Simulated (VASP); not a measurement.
# HfO2 (R3m) in VASP: relaxation of the atoms with PBEsol

Aim: the relaxation of the atoms of HfO2 with PBEsol.

Everything below comes from runs of VASP 6.6.1. Logs are shortened: lines on timing, memory, paths and dates and some standing lists are left out, and cuts for length are marked.

### Step 1. The cell of the first run

The structure is trigonal, space group R3m (No. 160). The conventional cell has a = 7.200 Å, b = 7.200 Å, c = 9.150 Å, α = 90.00°, β = 90.00°, γ = 120.00°. Hf (site symmetry 3m) has 8 O at 2.09 to 2.59 Å within 2.8 Å. Hf (site symmetry m) has 1 O at 1.44 Å within 1.9 Å. Within 2.8 Å of O (site symmetry 3m) lie 3 O at 2.08 Å and 4 Hf at 2.09 to 2.26 Å. Within 1.9 Å of O (site symmetry m) lie 1 Hf at 1.44 Å. Within 2.9 Å of O (site symmetry m) lie 4 Hf at 2.10 to 2.53 Å and 6 O at 2.45 to 2.86 Å. Within 2.9 Å of O (site symmetry 3m) lie 4 Hf at 2.16 to 2.59 Å and 6 O at 2.45 to 2.72 Å.

### Step 2. Relaxation of the atoms, PBEsol

The input, INCAR:

```
SYSTEM = HfO2
  ALGO = Normal
  EDIFF = 1E-6
  EDIFFG = -0.004
  ENCUT = 520
  GGA = PS
  IBRION = 2
  ISIF = 2
  ISMEAR = 0
  LASPH = .True.
  LCHARG = .False.
  LREAL = .False.
  LWAVE = .False.
  NELM = 80
  NSW = 100
  PREC = Accurate
  SIGMA = 0.01
```

The input, KPOINTS:

```
k-points
0
Gamma
  4 4 4
  0 0 0
```

The input, POSCAR:

```
HfO2
1.0
    5.1550308707      0.0638620462      0.0638620462
    0.0638620462      5.1550308707      0.0638620462
    0.0638620462      0.0638620462      5.1550308707
Hf O
4 8
Direct
    0.0186011175      0.0186011175      0.0186011175
    0.9465303079      0.4772398885      0.4772398885
    0.4772398885      0.9465303079      0.4772398885
    0.4772398885      0.4772398885      0.9465303079
    0.2465366412      0.2465366412      0.2465366412
    0.2971190329      0.2971190329      0.8463655871
    0.2971190329      0.8463655871      0.2971190329
    0.2073402141      0.7616373306      0.7616373306
    0.8463655871      0.2971190329      0.2971190329
    0.7616373306      0.2073402141      0.7616373306
    0.7616373306      0.7616373306      0.2073402141
    0.7355643538      0.7355643538      0.7355643538
```

Potentials or basis: VASP PAW PBE potentials, release 64 (Hf_pv, O).

The run is started by

```console
> cat potpaw_PBE.64/Hf_pv/POTCAR potpaw_PBE.64/O/POTCAR > POTCAR
> mpirun -np 1 vasp_std > vasp.out
```

OUTCAR:

```text
SYSTEM = HfO2
   EDIFF = 1E-6
   EDIFFG = -0.004
   ENCUT = 520
   GGA = PS
   IBRION = 2
   ISIF = 2
   ISMEAR = 0
   LASPH = .True.
   LREAL = .False.
   NELM = 80
   NSW = 100
   PREC = Accurate

 ion  position               nearest neighbor table
   1  0.019  0.019  0.019-   5 2.09  11 2.10  10 2.10   8 2.10   9 2.21   7 2.21   6 2.21  12 2.59
                             4 3.39   2 3.39   3 3.39   2 3.63   3 3.63   2 3.63   4 3.63   3 3.63
   2  0.947  0.477  0.477-   9 1.44  12 2.16  11 2.21  10 2.21   5 2.26   8 2.53   7 2.78   6 2.78
                             3 3.38   4 3.38   1 3.39   1 3.63   1 3.63   4 3.70   3 3.70   4 3.70
   3  0.477  0.947  0.477-   7 1.44  12 2.16  11 2.21   8 2.21   5 2.26  10 2.53   9 2.78   6 2.78
                             2 3.38   4 3.38   1 3.39   1 3.63   1 3.63   2 3.70   4 3.70   4 3.70
   4  0.477  0.477  0.947-   6 1.44  12 2.16  10 2.21   8 2.21   5 2.26  11 2.53   9 2.78   7 2.78
                             2 3.38   3 3.38   1 3.39   1 3.63   1 3.63   3 3.70   2 3.70   3 3.70
   5  0.247  0.247  0.247-   1 2.09   2 2.26   3 2.26   4 2.26
   6  0.297  0.297  0.846-   4 1.44   1 2.21   3 2.78   2 2.78
   7  0.297  0.846  0.297-   3 1.44   1 2.21   2 2.78   4 2.78
   8  0.207  0.762  0.762-   1 2.10   3 2.21   4 2.21   2 2.53
   9  0.846  0.297  0.297-   2 1.44   1 2.21   3 2.78   4 2.78
  10  0.762  0.207  0.762-   1 2.10   2 2.21   4 2.21   3 2.53
  11  0.762  0.762  0.207-   1 2.10   2 2.21   3 2.21   4 2.53
  12  0.736  0.736  0.736-   2 2.16   3 2.16   4 2.16   1 2.59

 -----------------------------------------------------------------------------
|                                                                             |
|           W    W    AA    RRRRR   N    N  II  N    N   GGGG   !!!           |
|           W    W   A  A   R    R  NN   N  II  NN   N  G    G  !!!           |
|           W    W  A    A  R    R  N N  N  II  N N  N  G       !!!           |
|           W WW W  AAAAAA  RRRRR   N  N N  II  N  N N  G  GGG   !            |
|           WW  WW  A    A  R   R   N   NN  II  N   NN  G    G                |
|           W    W  A    A  R    R  N    N  II  N    N   GGGG   !!!           |
|                                                                             |
|     The distance between some ions is very small. Please check the          |
|     nearest-neighbor list in the OUTCAR file.                               |
|     I HOPE YOU KNOW WHAT YOU ARE DOING!                                     |
|                                                                             |
 -----------------------------------------------------------------------------

  LATTYP: Found a trigonal (rhomboedric) cell.
 ALAT       =     5.1558219519
 COS(alpha) =     0.0249224114

  Lattice vectors:

 A1 = (   5.1550308707,   0.0638620462,   0.0638620462)
 A2 = (   0.0638620462,   5.1550308707,   0.0638620462)
 A3 = (   0.0638620462,   0.0638620462,   5.1550308707)

Analysis of symmetry for initial positions (statically):
=====================================================================
 Subroutine PRICEL returns:
 Original cell was already a primitive cell.

 Routine SETGRP: Setting up the symmetry group for a
 trigonal (rhombohedral) supercell.

 Subroutine GETGRP returns: Found  6 space group operations
 (whereof  6 operations were pure point group operations)
 out of a pool of 12 trial point group operations.

The static configuration has the point symmetry C_3v.

Analysis of symmetry for dynamics (positions and initial velocities):
=====================================================================
 Subroutine PRICEL returns:
 Original cell was already a primitive cell.

 Routine SETGRP: Setting up the symmetry group for a
 trigonal (rhombohedral) supercell.

 Subroutine GETGRP returns: Found  6 space group operations
 (whereof  6 operations were pure point group operations)
 out of a pool of 12 trial point group operations.

The dynamic configuration has the point symmetry C_3v.

 Subroutine INISYM returns: Found  6 space group operations
 (whereof  6 operations are pure point group operations),
 and found     1 'primitive' translations

----------------------------------------------------------------------------------------

                                     Primitive cell

  volume of cell :     136.9290

  direct lattice vectors                    reciprocal lattice vectors
     5.155030871  0.063862046  0.063862046     0.194044090 -0.002374460 -0.002374460
     0.063862046  5.155030871  0.063862046    -0.002374460  0.194044090 -0.002374460
[... 47 lines left out ...]
    -0.000593615 -0.000593615  0.048511023    -0.000000000 -0.000000000  0.250000000

  Length of vectors
     0.048518286  0.048518286  0.048518286

  Shift w.r.t. Gamma in fractional coordinates (k-lattice)
     0.000000000  0.000000000  0.000000000

 Subroutine IBZKPT returns following result:
 ===========================================

 Found     13 irreducible k-points:

 Following reciprocal coordinates:
            Coordinates               Weight
  0.000000  0.000000  0.000000      1.000000
  0.250000 -0.000000 -0.000000      6.000000
  0.500000 -0.000000 -0.000000      3.000000
  0.250000  0.250000 -0.000000      6.000000
  0.500000  0.250000  0.000000     12.000000
 -0.250000  0.250000  0.000000      6.000000
  0.500000  0.500000 -0.000000      3.000000
  0.250000  0.250000  0.250000      2.000000
  0.500000  0.250000  0.250000      6.000000
 -0.250000  0.250000  0.250000      6.000000
  0.500000  0.500000  0.250000      6.000000
 -0.250000  0.500000  0.250000      6.000000
  0.500000  0.500000  0.500000      1.000000
   k-points           NKPTS =     13   k-points in BZ     NKDIM =     13   number of bands    NBANDS=     52
   number of dos      NEDOS =    301   number of ions     NIONS =     12
   total plane-waves  NPLWV =  64000
   dimension x,y,z NGX =    40 NGY =   40 NGZ =   40
   dimension x,y,z NGXF=    80 NGYF=   80 NGZF=   80
   ions per type =               4   8
   NGX,Y,Z   is equivalent  to a cutoff of  12.90, 12.90, 12.90 a.u.
   NGXF,Y,Z  is equivalent  to a cutoff of  25.80, 25.80, 25.80 a.u.
 SYSTEM =  HfO2
   PREC   = accura    normal or accurate (medium, high low for compatibility)
   ISTART =      0    job   : 0-new  1-cont  2-samecut
   ICHARG =      2    charge: 1-file 2-atom 10-const
   ISPIN  =      1    spin polarized calculation?
   LNONCOLLINEAR =      F non collinear calculations
   LSORBIT =      F    spin-orbit coupling
   LASPH  =      T    aspherical Exc in radial PAW
   ENCUT  =  520.0 eV  38.22 Ry    6.18 a.u.   9.59  9.59  9.59*2*pi/ulx,y,z
   NELM   =     80;   NELMIN=  2; NELMDL= -5     # of ELM steps
   EDIFF  = 0.1E-05   stopping-criterion for ELM
   LREAL  =      F    real-space projection
   EDIFFG = -.4E-02   stopping-criterion for IOM
   NSW    =    100    number of steps for IOM
   IBRION =      2    ionic relax: 0-MD 1-quasi-New 2-CG
   NFREE  =      1    steps in history (QN), initial steepest desc. (CG)
   ISIF   =      2    stress and relaxation
   ISYM   =      2    0-nonsym 1-usesym 2-fastsym
   POTIM  = 0.5000    time-step for ionic-motion
   TEBEG  =    0.0;   TEEND  =   0.0 temperature during run
   PSTRESS=    0.0 pullay stress
   NELECT =      88.0000    total number of electrons
   NUPDOWN=      -1.0000    fix difference up-down
   EMIN   =  10.00;   EMAX   =-10.00  energy-range for DOS
   EFERMI =   0.00;   METHOD = LEGACY
   ISMEAR =     0;   SIGMA  =   0.01  broadening in eV -4-tet -1-fermi 0-gaus
   EFERMI_NEDOS =   21; number of points for ismear=-14 and -15
   IALGO  =     38    algorithm
   IMIX   =      4    mixing-type and parameters
     AMIX     =   0.40;   BMIX     =  1.00
     AMIX_MAG =   1.60;   BMIX_MAG =  1.00
  volume/ion in A,a.u.               =      11.41        77.00
  Fermi-wavevector in a.u.,A,eV,Ry     =   1.412767  2.669743 27.156015  1.995911
  Thomas-Fermi vector in A             =   2.534482
   LORBIT       =      0    0 simple, 1 ext, 2 COOP (PROOUT), +10 PAW based schemes
   GGA     = PS    functional components
   LHFCALC =     F    Hartree Fock is set to
   AEXX    =    0.0000 exact exchange contribution
   IVDW    =     0    specifies the selected vdW correction
   LEPSILON=     F    determine dielectric tensor
   LRPA    =     F    only Hartree local field effects (RPA)
 conjugate gradient relaxation of ions
 non-spin polarized calculation
 Gauss-broadening in eV      SIGMA  =   0.01
  energy-cutoff  :      520.00
  volume of cell :      136.93
 maximum number of plane-waves:      3719
 NGX is ok and might be reduce to    40
   NGX = 19   NGY = 19   NGZ = 19

--------------------------------------- Ionic step        1  -------------------------------------------

 number of electron      88.0000021 magnetization

 Free energy of the ion-electron system (eV)
  ---------------------------------------------------
  ext. energy  EPLUGINS =         0.00000000
  ---------------------------------------------------
  free energy    TOTEN  =      -101.54609857 eV

  energy without entropy =     -101.54609857  energy(sigma->0) =     -101.54609857

------------------------ aborting loop because EDIFF is reached ----------------------------------------

  FORCE on cell =-STRESS in cart. coord.  units (eV):
  Direction    XX          YY          ZZ          XY          YZ          ZX
  --------------------------------------------------------------------------------------
  -------------------------------------------------------------------------------------
  Total       61.1261430     61.1261430     61.1261430     52.3347056     52.3347056     52.3347056
  in kB      715.2240531    715.2240531    715.2240531    612.3573058    612.3573058    612.3573058
  external PRESSURE =     715.2240531 kB  Pullay stress =       0.0000000 kB
[... 119 lines left out ...]
  FREE ENERGIE OF THE ION-ELECTRON SYSTEM (eV)
  ---------------------------------------------------
  free  energy   TOTEN  =      -122.2532509401 eV

  energy  without entropy=     -122.2532509401  energy(sigma->0) =     -122.25325094

[... ionic steps 4 to 47 ...]

--------------------------------------- Ionic step       48  -------------------------------------------

 number of electron      87.9999999 magnetization

------------------------ aborting loop because EDIFF is reached ----------------------------------------
[... 87 lines left out ...]
--------------------------------------- Ionic step       50  -------------------------------------------

 number of electron      87.9999999 magnetization

 Free energy of the ion-electron system (eV)
  ---------------------------------------------------
  ext. energy  EPLUGINS =         0.00000000
  ---------------------------------------------------
  free energy    TOTEN  =      -126.34281275 eV

  energy without entropy =     -126.34281275  energy(sigma->0) =     -126.34281275

 E-fermi :   3.1608     XC(G=0): -11.8315

 val. band max:        3.0925364425   @ k =   0.5000  -0.0000  -0.0000
 cond. band min:       7.2286316648   @ k =   0.0000   0.0000   0.0000
 fundamental gap:      4.1360952223
 Fermi energy:         3.1607865183

 k-point     1 :       0.0000    0.0000    0.0000
  band No.  band energies     occupation
      1     -26.5287      2.00000
      2     -26.4670      2.00000
      3     -26.4670      2.00000
      4     -26.2986      2.00000
      5     -26.2986      2.00000
      6     -26.2667      2.00000
[... 743 lines left out ...]
  FREE ENERGIE OF THE ION-ELECTRON SYSTEM (eV)
  ---------------------------------------------------
  free  energy   TOTEN  =      -126.3428127450 eV

  energy  without entropy=     -126.3428127450  energy(sigma->0) =     -126.34281275

 reached required accuracy - stopping structural energy minimisation
```

Wall time 38 min (1 thread of Intel Xeon Platinum 8259CL at 2.50GHz (Skylake/Cascade Lake), shared host); peak memory 0.28 GiB.

What came out:

```yaml
Free_energy: -126.3428 eV
Pressure_after_relaxing: -13.2 GPa
Band_gap_on_the_k_mesh: 4.14 eV (least direct gap 4.14 eV)
```

Forces on the atoms (eV/Å):
```
Hf   0.001  0.001  0.001
Hf   0.001 -0.002 -0.002
Hf  -0.002  0.001 -0.002
Hf  -0.002 -0.002  0.001
O    0.000  0.000  0.000
O    0.000  0.000 -0.001
O    0.000 -0.001  0.000
O    0.000  0.001  0.001
O   -0.001  0.000  0.000
O    0.001  0.000  0.001
O    0.001  0.001  0.000
O    0.001  0.001  0.001
```

Final structure:
```
Hf O
1.0
     5.15503    0.06386    0.06386
     0.06386    5.15503    0.06386
     0.06386    0.06386    5.15503
Hf O
4 8
Direct
  0.01536 0.01536 0.01536
  0.00123 0.50447 0.50447
  0.50447 0.00123 0.50447
  0.50447 0.50447 0.00123
  0.23628 0.23628 0.23628
  0.28822 0.28822 0.72824
  0.28822 0.72824 0.28822
  0.22837 0.78040 0.78040
  0.72824 0.28822 0.28822
  0.78040 0.22837 0.78040
  0.78040 0.78040 0.22837
  0.71729 0.71729 0.71729
```

Levels at points of the mesh, in eV from the valence-band top:
```csv
k point,band 41,band 42,band 43,band 44,band 45,band 46,band 47,band 48
"(0.00, 0.00, 0.00)",-0.39,-0.08,-0.08,-0.01,4.14,4.14,5.23,5.23
"(0.50, 0.00, 0.00)",-0.20,-0.17,-0.05,0.00,4.71,4.83,5.23,5.44
"(0.50, 0.50, 0.00)",-0.59,-0.35,-0.29,-0.25,4.52,4.63,5.21,5.33
"(0.50, 0.50, 0.50)",-1.12,-0.97,-0.93,-0.93,4.73,4.73,5.02,5.06
```

Caveat: the PAW data sets were made with another functional, which shifts forces and pressure a little; spin-orbit coupling is left out, which moves the levels of the heavy elements. A k mesh can miss the band edges.
